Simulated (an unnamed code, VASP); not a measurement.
Two plane-wave programs on SiC

The input POSCAR:

```
SiC
1.0
    3.1230000000      0.0000000000      0.0000000000
   -1.5615000000      2.7045973360      0.0000000000
    0.0000000000      0.0000000000     28.0000000000
C Si
1 1
Direct
    0.3333333333      0.6666666667      0.5101964286
    0.6666666667      0.3333333333      0.4898035714
```

The input INCAR.step1:

```
SYSTEM = SiC
PREC = Accurate
ENCUT = 580
ISMEAR = 0
SIGMA = 0.02
LREAL = .FALSE.
LASPH = .TRUE.
NELM = 120
LDIPOL = .TRUE.
IDIPOL = 3
DIPOL = 0.5 0.5 0.500
NBANDS = 11
GGA = PE
ALGO = Normal
EDIFF = 1E-5
LWAVE = .TRUE.
LCHARG = .FALSE.
GGA_COMPAT = .FALSE.
NELMDL = -8
```

Contents of INCAR.step2:

```
SYSTEM = SiC
PREC = Accurate
ENCUT = 580
EDIFF = 1E-6
ISMEAR = 0
SIGMA = 0.02
LREAL = .FALSE.
LASPH = .TRUE.
NELM = 120
ALGO = Normal
ISIF = 2
LWAVE = .FALSE.
LCHARG = .FALSE.
LDIPOL = .TRUE.
IDIPOL = 3
DIPOL = 0.5 0.5 0.500
METAGGA = R2SCAN
LMIXTAU = .TRUE.
NBANDS = 11
ISTART = 1
GGA_COMPAT = .FALSE.
```

KPOINTS

```
regular mesh
0
G
  9 9 1
  0 0 0
```

Input for the unnamed code:

```yaml
crystal:
  lattice:
    - [3.123, 0.0, 0.0]
    - [-1.5615, 2.704597336, 0.0]
    - [0.0, 0.0, 28.0]
  atoms:
    - { symbol: C, position: [0.3333333333, 0.6666666667, 0.5101964286] }
    - { symbol: Si, position: [0.6666666667, 0.3333333333, 0.4898035714] }
  periodic: [true, true, false]
basis:
  ecutwfc: 500
kpoints:
  mp_grid: { grid: [9, 9, 1] }
hamiltonian:
  xc: r2scan
scf:
  occupations: { method: gaussian, width: 0.02 }
output:
  forces: true
  stress: true
  eigenvalues: true
```

Alike in both runs: task single point; functional r2SCAN; k mesh 9 × 9 × 1; occupations gaussian, width 0.02 eV; no spin polarisation.

|  | VASP | unnamed code |
| --- | --- | --- |
| version | VASP 6.6.1 | unnamed code |
| potentials or method | VASP PAW PBE potentials, release 64 (C, Si), cutoff 580 eV | scalar-relativistic, plane waves, PAW |
| valence electrons in the cell | 8 | 8 |

```csv
,VASP,unnamed code,unnamed code less VASP
gap on the k mesh at the Fermi level (eV),1.51,1.52,+0.014
least direct gap on the mesh (eV),1.51,1.52,+0.014
rms of the force components (eV/Å),2.168,2.161,-0.0076
```

VASP's potentials were made for PBE, not for r2SCAN. Atom by atom the forces differ by 0.008 eV/Å (rms over components).

Run times:

|  | unnamed code | VASP |
| --- | --- | --- |
| wall time | 12 s | not given |
| run on | 1 thread | 1 core |
| processor | Arm Neoverse V1 | Intel Xeon 6975P-C (Granite Rapids) |
| launch command | `dft run input.yaml --threads 1 --pin off --max-ram 3072MiB --backend cpu --events-out ev --progress --plain --runs-dir out` | `mpirun -np 1 vasp_std > vasp.out` |

Each run was timed once on a shared host, so it is rough. A run may also have computed things that aren't shown. The unnamed code was a development build.
